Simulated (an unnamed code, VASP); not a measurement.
**One calculation of BiPt3, two programs**

```
CELL_PARAMETERS angstrom
4.25324 0.02633 -0.03359
0.02633 4.19078 -0.01819
-0.03359 -0.01819 4.15844
ATOMIC_POSITIONS crystal
Bi 0.93000 0.99324 0.96017
Pt 0.00067 0.48436 0.50186
Pt 0.53104 0.00870 0.50465
Pt 0.52125 0.52256 0.02322
```

Alike in both runs: task single point; functional PBE; dispersion D4; k mesh 4 × 4 × 4; no spin polarisation.

|  | VASP | unnamed code |
| --- | --- | --- |
| version | VASP 6.6.1 | unnamed code |
| potentials or method | VASP PAW PBE potentials, release 64 (Bi_d, Pt), cutoff 520 eV | plane waves, PAW |
| occupations | methfessel-paxton of order 1, width 0.05 eV | cold, width 0.05 eV |
| valence electrons in the cell | 45 | 69 |

VASP gave:

| Property | Result |
| --- | --- |
| pressure (GPa) | -0.2 |
| traceless stress, the component that is largest in VASP (GPa) | 4.09 |
| rms of the force components (eV/Å) | 1.314 |

**Question.** What did the unnamed code give for the same quantities?

**Answer.** Pressure (GPa): -0.2; traceless stress, the component that is largest in VASP (GPa): 4.05; rms of the force components (eV/Å): 1.298.

Atom by atom the forces differ by 0.017 eV/Å (rms over components). VASP's potentials hold 45 valence electrons a cell and the unnamed code's 69, so a difference there can come from the potentials and not from the codes. The unnamed code's warnings: stress scf threshold loose.

The k mesh is coarse, so the values compare programs but aren't converged. Neither program's run includes spin-orbit coupling.
